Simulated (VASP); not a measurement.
**Sb: relaxation of cell and atoms with PBEsol**

Sb:

```
CELL_PARAMETERS angstrom
0.00000 1.87996 1.87996
1.87996 0.00000 1.87996
1.87996 1.87996 0.00000
ATOMIC_POSITIONS crystal
Sb 0.00000 0.00000 0.00000
```

This isn't the form of Sb at room conditions, which is rhombohedral.

```
Program                : VASP 6.6.1
Task                   : relaxation of cell and atoms
Functional             : PBEsol
Potentials or basis    : VASP PAW PBE potentials, release 64 (Sb)
Cutoff                 : 500 eV
k mesh                 : 17 × 17 × 17
Occupations            : fermi-dirac, width 0.05 eV
Spin                   : no spin polarisation
Target pressure        : 220 GPa
Dipole correction      : no
Further INCAR settings : ALGO = Normal; EDIFF = 1e-07; IBRION = 2; EDIFFG = -0.005; NSW = 60; ISIF = 3
```

```
Relaxed volume                                             : 13.37 Å³/atom
Relaxed cell                                               : a = 2.664 Å, b = 2.664 Å, c = 2.664 Å, α = 60.00°, β = 60.00°, γ = 60.00°
Space group after relaxing (to 0.1 Å)                      : Fm-3m (No. 225)
Energy change on relaxing (the run minimises the enthalpy) : -119.1 meV/atom
Ionic steps                                                : 4
Pressure after relaxing                                    : 220.0 GPa
Band gap on the k mesh                                     : zero (an odd number of electrons rules out a gap without spin polarisation)
```

The path:
```tsv
step	energy change (eV)	largest force (eV/Å)	pressure (GPa)	volume (Å³)
1	0.0000	0.0000	225.53	13.29
2	-1.1175	0.0000	174.18	14.19
3	-0.1229	0.0000	219.82	13.38
4	-0.1191	0.0000	220.00	13.37
```

Final structure:
```
CELL_PARAMETERS angstrom
0.00000 1.88399 1.88399
1.88399 0.00000 1.88399
1.88399 1.88399 0.00000
ATOMIC_POSITIONS crystal
Sb 0.00000 0.00000 0.00000
```

Levels at points of the mesh, in eV from the Fermi level:
```
           k point  band 1  band 2  band 3  band 4  band 5  band 6
(0.00, 0.00, 0.00)  -21.08    8.64   11.08   11.08   11.08   12.66
```

It took 25 s on 1 thread of Intel Xeon 8481C, with other jobs on the host, peak memory 0.14 GiB.

Caveat: the cell is relaxed towards a set pressure, so the run minimises the enthalpy, not the energy; the PAW data sets were made with another functional, which shifts forces and pressure a little; spin-orbit coupling is left out, which moves the levels of the heavy elements; an odd number of electrons without spin polarisation forces a metal; a magnetic or distorted state may lie lower.
